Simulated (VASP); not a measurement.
InAs: single point with PBE+D4

Crystal: InAs.

```xyz
2
Lattice="0.0000 3.0546 3.0546 3.0546 0.0000 3.0546 3.0546 3.0546 0.0000" Properties=species:S:1:pos:R:3 pbc="T T T"
In    0.0000    0.0000    0.0000
As    1.5273    1.5273    1.5273
```

- Program: VASP 6.6.1
- Task: single point
- Functional: PBE
- Dispersion: D4
- Potentials or basis: VASP PAW PBE potentials, release 64 (In_d, As)
- Cutoff: 500 eV
- k mesh: 6 × 6 × 6
- Occupations: fermi-dirac, width 0.02 eV
- Spin: no spin polarisation

```
Pressure                   : 0.1 GPa
Band gap on the k mesh     : zero (filled and empty bands touch)
Dispersion energy per atom : -0.335 eV
```

Levels at points of the mesh, in eV from the Fermi level:
```
           k point  band 6  band 7  band 8  band 9  band 10  band 11  band 12  band 13
(0.00, 0.00, 0.00)  -11.68   -0.37   -0.01   -0.01    -0.01     3.87     3.87     3.87
(0.50, 0.00, 0.00)  -10.30   -5.63   -0.96   -0.96     0.87     4.64     4.64     6.80
(0.50, 0.50, 0.00)   -9.79   -5.72   -2.24   -2.24     1.58     2.04     8.98     9.04
```

Run time: 13 s on 1 thread of Intel Xeon 8481C (shared host), peak memory 0.18 GiB.

Caveat: semilocal functionals underestimate gaps, and a narrow one can read as zero; spin-orbit coupling is left out, which moves the levels of the heavy elements.
